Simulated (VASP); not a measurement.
Wanted: the native input for a VASP 6.6.1 run.

* Task: single point
* Functional: r2SCAN
* Potentials or basis: VASP PAW PBE potentials, release 64 (Ni, O)
* Cutoff: 660 eV
* k mesh: 7 × 7 × 7
* Occupations: gaussian, width 0.02 eV
* Spin: collinear spin, ferromagnetic start
* Starting moments: [2.0, 2.0, 0.0, 0.0] μB
* Dipole correction: no
* Further INCAR settings: ALGO = Normal; EDIFF = 1e-06; NBANDS = 28

Crystal: NiO.

```xyz
4
Lattice="4.1826 2.0913 2.0913 2.0913 4.1826 2.0913 2.0913 2.0913 4.1826" Properties=species:S:1:pos:R:3 pbc="T T T"
Ni    0.0000    0.0000    0.0000
Ni    4.1826    4.1826    4.1826
O     2.0913    2.0913    2.0913
O     6.2739    6.2739    6.2739
```

These files were run (other wordings do the same):

POSCAR

```
NiO
1.0
    4.1826200000      2.0913100000      2.0913100000
    2.0913100000      4.1826200000      2.0913100000
    2.0913100000      2.0913100000      4.1826200000
Ni O
2 2
Direct
    0.0000000000      0.0000000000      0.0000000000
    0.5000000000      0.5000000000      0.5000000000
    0.2500000000      0.2500000000      0.2500000000
    0.7500000000      0.7500000000      0.7500000000
```

INCAR.step1

```
SYSTEM = NiO
ALGO     = Normal         ! electronic algorithm
EDIFF    = 1E-5           ! SCF threshold, eV
ENCUT    = 660            ! plane-wave cutoff, eV
GGA      = PE             ! functional
GGA_COMPAT= .False.      
ISMEAR   = 0              ! smearing method
ISPIN    = 2              ! spin polarisation
LASPH    = .True.         ! aspherical terms in the spheres
LCHARG   = .False.        ! write CHGCAR
LMAXMIX  = 4              ! l up to which the mixer works
LREAL    = .False.        ! projectors in reciprocal space
LWAVE    = .True.         ! write WAVECAR
MAGMOM   = 2 2 0 0        ! initial moments
NBANDS   = 28             ! bands
NELM     = 200            ! most SCF steps
PREC     = Accurate       ! precision mode
SIGMA    = 0.02           ! smearing width, eV
```

INCAR.step2

```
SYSTEM = NiO
ALGO     = Normal         ! electronic algorithm
EDIFF    = 1E-6           ! SCF threshold, eV
ENCUT    = 660            ! plane-wave cutoff, eV
GGA_COMPAT= .False.      
ISIF     = 2              ! what is computed and relaxed
ISMEAR   = 0              ! smearing method
ISPIN    = 2              ! spin polarisation
ISTART   = 1            
LASPH    = .True.         ! aspherical terms in the spheres
LCHARG   = .False.        ! write CHGCAR
LMAXMIX  = 4              ! l up to which the mixer works
LMIXTAU  = .True.       
LORBIT   = 11             ! projections on sites
LREAL    = .False.        ! projectors in reciprocal space
LWAVE    = .False.        ! write WAVECAR
MAGMOM   = 2 2 0 0        ! initial moments
METAGGA  = R2SCAN         ! meta-GGA
NBANDS   = 28             ! bands
NELM     = 200            ! most SCF steps
PREC     = Accurate       ! precision mode
SIGMA    = 0.02           ! smearing width, eV
```

KPOINTS

```
k-points
0
Gamma
  7 7 7
  0 0 0
```

Potentials or basis: VASP PAW PBE potentials, release 64 (Ni, O).

Launch:

```console
$ cat potpaw_PBE.64/Ni/POTCAR potpaw_PBE.64/O/POTCAR > POTCAR
$ cp INCAR.step1 INCAR
$ mpirun -np 1 vasp_std > vasp.out
$ cp INCAR.step2 INCAR
$ mpirun -np 1 vasp_std > vasp.out
```

Results of the run:

| Property | Result |
| --- | --- |
| Pressure | 0.6 GPa |
| Band gap on the k mesh | 0.73 eV |
| Net moment | 4.00 μB per cell |
| Site moments | Ni +1.69; O +0.28 μB |
| Valence electrons inside the program's atomic spheres | Ni 8.92; O 5.05 |

Caveat: the PAW data sets were made with another functional, which shifts forces and pressure a little; an odd mesh through Γ misses points on the zone boundary, where band edges can lie.

Run time: 25 min on 1 thread of Oxide Virtual Turin-like Processor, with other jobs on the host, peak memory 0.46 GiB.
